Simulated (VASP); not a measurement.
# TiAl3 (I4/mmm) in VASP: further runs

TiAl3 is run at these levels: PBEsol; tasks: relaxation of cell and atoms.

Program: VASP 6.6.1. These are calculated values, not measurements. Logs are shortened: lines on timing, memory, paths and dates and some standing lists are left out, and cuts for length are marked.

**1. The cell of the first run**

Symmetry: I4/mmm, No. 139, tetragonal system. The conventional cell has a = 3.816 Å, b = 3.816 Å, c = 8.554 Å, α = 90.00°, β = 90.00°, γ = 90.00°. Ti (site symmetry 4/mmm) has 12 Al at 2.70 to 2.87 Å within 3.6 Å. Al (site symmetry 4/mmm) has 4 Ti at 2.70 Å and 8 Al at 2.87 Å within 3.6 Å. Within 3.6 Å of Al (site symmetry -4m2) lie 8 Al at 2.70 to 2.87 Å and 4 Ti at 2.87 Å.

**2. Relaxation of cell and atoms, PBEsol**

Input file INCAR:

```
SYSTEM = TiAl3
PREC = Accurate
ENCUT = 600
EDIFF = 1E-6
ISMEAR = 0
SIGMA = 0.1
LREAL = .False.
LASPH = .True.
NELM = 100
ALGO = Fast
ISIF = 3
LWAVE = .False.
LCHARG = .False.
GGA = PS
IBRION = 2
NSW = 80
EDIFFG = -0.015
```

Input file KPOINTS:

```
Automatic mesh
0
Gamma
  8 8 8
  0 0 0
```

Input file POSCAR:

```
TiAl3
1.0
    1.9077740733      1.9077740733     -4.2769968076
    1.9077740733      1.9077740733      4.2769968076
    3.8155481467     -3.8155481467      0.0000000000
Ti Al
2 6
Direct
    0.0000000000      0.0000000000      0.0000000000
    0.5000000000      0.5000000000      0.5000000000
    0.5000000000      0.5000000000      0.0000000000
    0.0000000000      0.0000000000      0.5000000000
    0.0000000000      0.5000000000      0.7500000000
    0.5000000000      0.0000000000      0.2500000000
    0.0000000000      0.5000000000      0.2500000000
    0.5000000000      0.0000000000      0.7500000000
```

Potentials or basis: VASP PAW PBE potentials, release 64 (Ti_sv, Al).

Run with:

```
> cat potpaw_PBE.64/Ti_sv/POTCAR potpaw_PBE.64/Al/POTCAR > POTCAR
> mpirun -np 1 vasp_std > vasp.out
```

OUTCAR:

```text
SYSTEM = TiAl3
   PREC = Accurate
   ENCUT = 600
   EDIFF = 1E-6
   ISMEAR = 0
   LREAL = .False.
   LASPH = .True.
   NELM = 100
   ISIF = 3
   GGA = PS
   IBRION = 2
   NSW = 80
   EDIFFG = -0.015

 ion  position               nearest neighbor table
   1  0.000  0.000  0.000-   3 2.70   3 2.70   4 2.70   4 2.70   7 2.87   8 2.87   5 2.87   5 2.87
                             7 2.87   6 2.87   8 2.87   6 2.87
   2  0.500  0.500  0.500-   4 2.70   4 2.70   3 2.70   3 2.70   7 2.87   8 2.87   5 2.87   6 2.87
                             8 2.87   5 2.87   7 2.87   6 2.87
   3  0.500  0.500  0.000-   1 2.70   1 2.70   2 2.70   2 2.70   7 2.87   8 2.87   5 2.87   6 2.87
                             8 2.87   5 2.87   7 2.87   6 2.87
   4  0.000  0.000  0.500-   2 2.70   2 2.70   1 2.70   1 2.70   7 2.87   8 2.87   5 2.87   5 2.87
                             7 2.87   6 2.87   8 2.87   6 2.87
   5  0.000  0.500  0.750-   8 2.70   8 2.70   7 2.70   7 2.70   1 2.87   2 2.87   3 2.87   1 2.87
                             4 2.87   2 2.87   3 2.87   4 2.87
   6  0.500  0.000  0.250-   7 2.70   7 2.70   8 2.70   8 2.70   1 2.87   2 2.87   3 2.87   2 2.87
                             3 2.87   1 2.87   4 2.87   4 2.87
   7  0.000  0.500  0.250-   6 2.70   6 2.70   5 2.70   5 2.70   1 2.87   2 2.87   3 2.87   1 2.87
                             4 2.87   2 2.87   3 2.87   4 2.87
   8  0.500  0.000  0.750-   5 2.70   5 2.70   6 2.70   6 2.70   1 2.87   2 2.87   3 2.87   2 2.87
                             3 2.87   1 2.87   4 2.87   4 2.87

  LATTYP: Found a base centered orthorhombic cell.
 ALAT       =     5.3959999368
 B/A-ratio  =     1.5852471674
 C/A-ratio  =     1.0000000000

  Lattice vectors:

 A1 = (   1.9077740733,   1.9077740733,  -4.2769968076)
 A2 = (   1.9077740733,   1.9077740733,   4.2769968076)
 A3 = (   3.8155481467,  -3.8155481467,   0.0000000000)

Analysis of symmetry for initial positions (statically):
=====================================================================
 Subroutine PRICEL returns following result:

  LATTYP: Found a body centered tetragonal cell.
 ALAT       =     3.8155481466
 C/A-ratio  =     2.2418780438

  Lattice vectors:

 A1 = (  -1.9077740734,   1.9077740734,   4.2769968076)
 A2 = (   1.9077740733,  -1.9077740733,   4.2769968076)
 A3 = (   1.9077740733,   1.9077740733,  -4.2769968076)

   2 primitive cells build up your supercell.

 Routine SETGRP: Setting up the symmetry group for a
 base centered orthorhombic supercell.

 Subroutine GETGRP returns: Found  8 space group operations
 (whereof  8 operations were pure point group operations)
 out of a pool of  8 trial point group operations.

The static configuration has the point symmetry D_2h.

Analysis of symmetry for dynamics (positions and initial velocities):
=====================================================================
 Subroutine PRICEL returns following result:

  LATTYP: Found a body centered tetragonal cell.
 ALAT       =     3.8155481466
 C/A-ratio  =     2.2418780438

  Lattice vectors:

 A1 = (  -1.9077740734,   1.9077740734,   4.2769968076)
 A2 = (   1.9077740733,  -1.9077740733,   4.2769968076)
 A3 = (   1.9077740733,   1.9077740733,  -4.2769968076)

   2 primitive cells build up your supercell.

 Routine SETGRP: Setting up the symmetry group for a
 base centered orthorhombic supercell.

 Subroutine GETGRP returns: Found  8 space group operations
 (whereof  8 operations were pure point group operations)
 out of a pool of  8 trial point group operations.

The dynamic configuration has the point symmetry D_2h.

 Subroutine INISYM returns: Found  8 space group operations
[... 110 lines left out ...]
   TEBEG  =    0.0;   TEEND  =   0.0 temperature during run
   PSTRESS=    0.0 pullay stress
   NELECT =      42.0000    total number of electrons
   NUPDOWN=      -1.0000    fix difference up-down
   EMIN   =  10.00;   EMAX   =-10.00  energy-range for DOS
   EFERMI =   0.00;   METHOD = LEGACY
   ISMEAR =     0;   SIGMA  =   0.10  broadening in eV -4-tet -1-fermi 0-gaus
   EFERMI_NEDOS =   21; number of points for ismear=-14 and -15
   IALGO  =     68    algorithm
   IMIX   =      4    mixing-type and parameters
     AMIX     =   0.40;   BMIX     =  1.00
     AMIX_MAG =   1.60;   BMIX_MAG =  1.00
  volume/ion in A,a.u.               =      15.57       105.05
  Fermi-wavevector in a.u.,A,eV,Ry     =   1.139542  2.153422 17.667926  1.298556
  Thomas-Fermi vector in A             =   2.276245
   LORBIT       =      0    0 simple, 1 ext, 2 COOP (PROOUT), +10 PAW based schemes
   GGA     = PS    functional components
   LHFCALC =     F    Hartree Fock is set to
   AEXX    =    0.0000 exact exchange contribution
   IVDW    =     0    specifies the selected vdW correction
   LEPSILON=     F    determine dielectric tensor
   LRPA    =     F    only Hartree local field effects (RPA)
 conjugate gradient relaxation of ions
 non-spin polarized calculation
 RMM-DIIS sequential band-by-band and
 Gauss-broadening in eV      SIGMA  =   0.10
  energy-cutoff  :      600.00
  volume of cell :      124.53
 maximum number of plane-waves:      4181
   NGX = 21   NGY = 21   NGZ = 21

--------------------------------------- Ionic step        1  -------------------------------------------

 number of electron      42.0000006 magnetization

 Free energy of the ion-electron system (eV)
  ---------------------------------------------------
  ext. energy  EPLUGINS =         0.00000000
  ---------------------------------------------------
  free energy    TOTEN  =       -44.47049572 eV

  energy without entropy =      -44.45589817  energy(sigma->0) =      -44.46319694

------------------------ aborting loop because EDIFF is reached ----------------------------------------

  FORCE on cell =-STRESS in cart. coord.  units (eV):
  Direction    XX          YY          ZZ          XY          YZ          ZX
  --------------------------------------------------------------------------------------
  -------------------------------------------------------------------------------------
  Total        0.1511694      0.1511694     -0.0805442     -0.0148736     -0.0000000     -0.0000000
  in kB        1.9448750      1.9448750     -1.0362444     -0.1913565     -0.0000000     -0.0000000
  external PRESSURE =       0.9511685 kB  Pullay stress =       0.0000000 kB

 VOLUME and BASIS-vectors are now :
 -----------------------------------------------------------------------------
  energy-cutoff  :      600.00
  volume of cell :      124.53
      direct lattice vectors                 reciprocal lattice vectors
     1.907774073  1.907774073 -4.276996808     0.131042770  0.131042770 -0.116904459
     1.907774073  1.907774073  4.276996808     0.131042770  0.131042770  0.116904459
     3.815548147 -3.815548147  0.000000000     0.131042770 -0.131042770  0.000000000

 POSITION                                       TOTAL-FORCE (eV/Angst)
 -----------------------------------------------------------------------------------
      0.00000      0.00000      0.00000        -0.000000      0.000000      0.000000
      3.81555     -0.00000      0.00000        -0.000000      0.000000      0.000000
      1.90777      1.90777      0.00000        -0.000000      0.000000      0.000000
      1.90777     -1.90777      0.00000        -0.000000      0.000000      0.000000
      3.81555     -1.90777      2.13850         0.000000     -0.000000     -0.000000
      1.90777     -0.00000     -2.13850         0.000000     -0.000000     -0.000000
      1.90777     -0.00000      2.13850        -0.000000      0.000000      0.000000
      3.81555     -1.90777     -2.13850        -0.000000      0.000000     -0.000000
 -----------------------------------------------------------------------------------
    total drift:                                0.000000      0.000000      0.000000

  FREE ENERGIE OF THE ION-ELECTRON SYSTEM (eV)
  ---------------------------------------------------
  free  energy   TOTEN  =       -44.4704957154 eV

  energy  without entropy=      -44.4558981670  energy(sigma->0) =      -44.46319694

--------------------------------------- Ionic step        2  -------------------------------------------

 number of electron      42.0000005 magnetization

 Free energy of the ion-electron system (eV)
  ---------------------------------------------------
  ext. energy  EPLUGINS =         0.00000000
  ---------------------------------------------------
  free energy    TOTEN  =       -44.47063901 eV

  energy without entropy =      -44.45603944  energy(sigma->0) =      -44.46333923

 E-fermi :   8.3119     XC(G=0): -10.8899

 val. band max:        8.3106039985   @ k =   0.5000   0.3750   0.3750
 cond. band min:       8.3134792824   @ k =  -0.3750   0.3750   0.3750
 fundamental gap:      0.0028752838
 Fermi energy:         8.3119221508

 k-point     1 :       0.0000    0.0000    0.0000
  band No.  band energies     occupation
      1     -47.8785      2.00000
      2     -47.8758      2.00000
      3     -24.3253      2.00000
      4     -24.3248      2.00000
      5     -24.3007      2.00000
      6     -24.2993      2.00000
[... 685 lines left out ...]
     25      10.3058      0.00000
     26      10.3379      0.00000

 [... further k-points ...]
[... 5 lines left out ...]
  --------------------------------------------------------------------------------------
  -------------------------------------------------------------------------------------
  Total       -0.0557677     -0.0557677     -0.0737151      0.0059120     -0.0000000      0.0000000
  in kB       -0.7165230     -0.7165230     -0.9471173      0.0759597     -0.0000000      0.0000000
  external PRESSURE =      -0.7933878 kB  Pullay stress =       0.0000000 kB

 VOLUME and BASIS-vectors are now :
 -----------------------------------------------------------------------------
  energy-cutoff  :      600.00
  volume of cell :      124.70
      direct lattice vectors                 reciprocal lattice vectors
     1.909342090  1.909342090 -4.274919434     0.130935154  0.130935154 -0.116961269
     1.909342090  1.909342090  4.274919434     0.130935154  0.130935154  0.116961269
     3.819368633 -3.819368633 -0.000000000     0.130911689 -0.130911689  0.000000000

 POSITION                                       TOTAL-FORCE (eV/Angst)
 -----------------------------------------------------------------------------------
      5.72871     -1.91003     -4.27492        -0.000000      0.000000     -0.000000
      3.81903     -0.00034     -0.00000        -0.000000      0.000000     -0.000000
      5.72871     -1.91003     -0.00000        -0.000000      0.000000     -0.000000
      3.81903     -0.00034     -4.27492        -0.000000      0.000000     -0.000000
      3.81920     -1.90986      2.13746         0.000000     -0.000000      0.000000
      3.81886      1.90917      2.13746         0.000000     -0.000000     -0.000000
      3.81886      1.90917     -2.13746        -0.000000      0.000000     -0.000000
      5.72854     -0.00051      2.13746         0.000000     -0.000000      0.000000
 -----------------------------------------------------------------------------------
    total drift:                               -0.000000      0.000000      0.000000

  FREE ENERGIE OF THE ION-ELECTRON SYSTEM (eV)
  ---------------------------------------------------
  free  energy   TOTEN  =       -44.4706390137 eV

  energy  without entropy=      -44.4560394396  energy(sigma->0) =      -44.46333923

 reached required accuracy - stopping structural energy minimisation
```

It took 23 min on 1 thread of Intel Xeon Platinum 8488C (Sapphire Rapids), shared host; peak memory 0.55 GiB.

What came out:

| Property | Result |
| --- | --- |
| Free energy | -44.4706 eV |
| Relaxed volume | 15.59 Å³/atom |
| Relaxed cell | a = 5.056 Å, b = 5.056 Å, c = 5.401 Å, α = 90.00°, β = 90.00°, γ = 115.44° |
| Space group after relaxing (to 0.1 Å) | I4/mmm (No. 139) |
| Energy gained by relaxing | 0.0 meV/atom |
| Ionic steps | 2 |
| Pressure after relaxing | -0.1 GPa |
| Band gap on the k mesh | zero (bands 21 and 22 overlap by 1.72 eV) |

Step by step:
```csv
step,energy change (eV),largest force (eV/Å),pressure (GPa),volume (Å³)
1,0.0000,0.0000,0.10,124.53
2,-0.0001,0.0000,-0.08,124.70
```

Final structure:
```
CELL_PARAMETERS angstrom
1.90934 1.90934 -4.27492
1.90934 1.90934 4.27492
3.81937 -3.81937 0.00000
ATOMIC_POSITIONS crystal
Ti 0.00000 0.00000 0.00000
Ti 0.50000 0.50000 0.50000
Al 0.50000 0.50000 0.00000
Al 0.00000 0.00000 0.50000
Al 0.00000 0.50000 0.75000
Al 0.50000 0.00000 0.25000
Al 0.00000 0.50000 0.25000
Al 0.50000 0.00000 0.75000
```

Levels at points of the mesh, in eV from the Fermi level:
```csv
k point,band 18,band 19,band 20,band 21,band 22,band 23,band 24,band 25
"(0.00, 0.00, 0.00)",-1.43,-1.23,-1.23,-0.99,0.85,1.77,1.77,2.23
"(0.50, 0.00, 0.00)",-1.25,-0.92,-0.92,-0.25,-0.25,1.67,1.67,1.72
"(0.50, 0.50, 0.00)",-0.99,-0.91,-0.91,-0.24,0.71,0.71,0.97,1.87
"(0.00, 0.00, 0.50)",-2.24,-1.56,-1.56,-1.21,-1.21,1.98,1.98,2.07
"(0.50, 0.00, 0.50)",-1.06,-0.26,-0.26,0.51,0.51,1.82,1.87,2.11
"(0.50, 0.50, 0.50)",-0.26,-0.26,-0.26,0.31,0.31,1.02,1.02,1.72
```

Caveat: the PAW data sets were made with another functional, which shifts forces and pressure a little.

**3. Relaxation of cell and atoms, PBEsol, target pressure 4 GPa, at which the enthalpy is minimised**

INCAR: that of step 2 with these lines changed.

```diff
@@ -8,3 +8,3 @@
 LASPH = .True.
-NELM = 100
+NELM = 60
 ALGO = Fast
@@ -15,3 +15,4 @@
 IBRION = 2
-NSW = 80
-EDIFFG = -0.015
+NSW = 70
+EDIFFG = -0.008
+PSTRESS = 40.0
```

Input file KPOINTS:

```
Automatic mesh
0
Gamma
  16 16 16
  0 0 0
```

Input file POSCAR:

```
TiAl3
1.0
   -1.8864979366      1.8864979366      4.2279268084
    1.8864979366     -1.8864979366      4.2279268084
    1.8864979366      1.8864979366     -4.2279268084
Ti Al
1 3
Direct
    0.0000000000      0.0000000000      0.0000000000
    0.5000000000      0.5000000000      0.0000000000
    0.7500000000      0.2500000000      0.5000000000
    0.2500000000      0.7500000000      0.5000000000
```

Potentials or basis: VASP PAW PBE potentials, release 64 (Ti_sv, Al).

Run with:

```
> cat potpaw_PBE.64/Ti_sv/POTCAR potpaw_PBE.64/Al/POTCAR > POTCAR
> mpirun -np 1 vasp_std > vasp.out
```

Run time: 15 min. Hardware: 1 thread of Intel Xeon 6975P-C (Granite Rapids), shared host; peak memory 0.56 GiB.

It converged, with:

* Free energy: -22.2078 eV
* Relaxed volume: 15.07 Å³/atom
* Relaxed cell: a = 5.001 Å, b = 5.001 Å, c = 5.001 Å, α = 135.64°, β = 135.64°, γ = 64.53°
* Space group after relaxing (to 0.1 Å): I4/mmm (No. 139)
* Energy change on relaxing (the run minimises the enthalpy): -0.5 meV/atom
* Ionic steps: 3
* Pressure after relaxing: 4.0 GPa
* Band gap on the k mesh: zero (an odd number of electrons rules out a gap without spin polarisation)

Step by step:
| step | energy change (eV) | largest force (eV/Å) | pressure (GPa) | volume (Å³) |
| --- | --- | --- | --- | --- |
| 1 | 0.0000 | 0.0000 | 4.15 | 60.19 |
| 2 | -0.0031 | 0.0000 | 3.92 | 60.31 |
| 3 | -0.0021 | 0.0000 | 3.96 | 60.27 |

Final structure:
```xyz
4
Lattice="-1.8877 1.8877 4.2285 1.8877 -1.8877 4.2285 1.8877 1.8877 -4.2285" Properties=species:S:1:pos:R:3 pbc="T T T"
Ti    0.0000    0.0000    0.0000
Al    0.0000    0.0000    4.2285
Al    0.0000    1.8877    2.1143
Al    1.8877    0.0000    2.1143
```

Levels at points of the mesh, in eV from the Fermi level:
| k point | band 7 | band 8 | band 9 | band 10 | band 11 | band 12 | band 13 | band 14 |
| --- | --- | --- | --- | --- | --- | --- | --- | --- |
| (0.00, 0.00, 0.00) | -2.68 | -1.51 | -1.27 | -1.27 | 0.87 | 1.83 | 1.83 | 2.23 |
| (0.50, 0.00, 0.00) | -3.72 | -2.94 | -1.09 | -0.29 | 0.52 | 1.90 | 2.16 | 2.85 |
| (0.50, 0.50, 0.00) | -4.44 | -3.87 | -2.73 | -2.23 | -1.04 | 1.87 | 2.04 | 2.77 |
| (0.50, 0.50, 0.50) | -2.08 | -0.90 | -0.90 | -0.27 | 0.72 | 0.72 | 1.00 | 3.13 |

Caveat: the cell is relaxed towards a set pressure, so the run minimises the enthalpy, not the energy; the PAW data sets were made with another functional, which shifts forces and pressure a little.
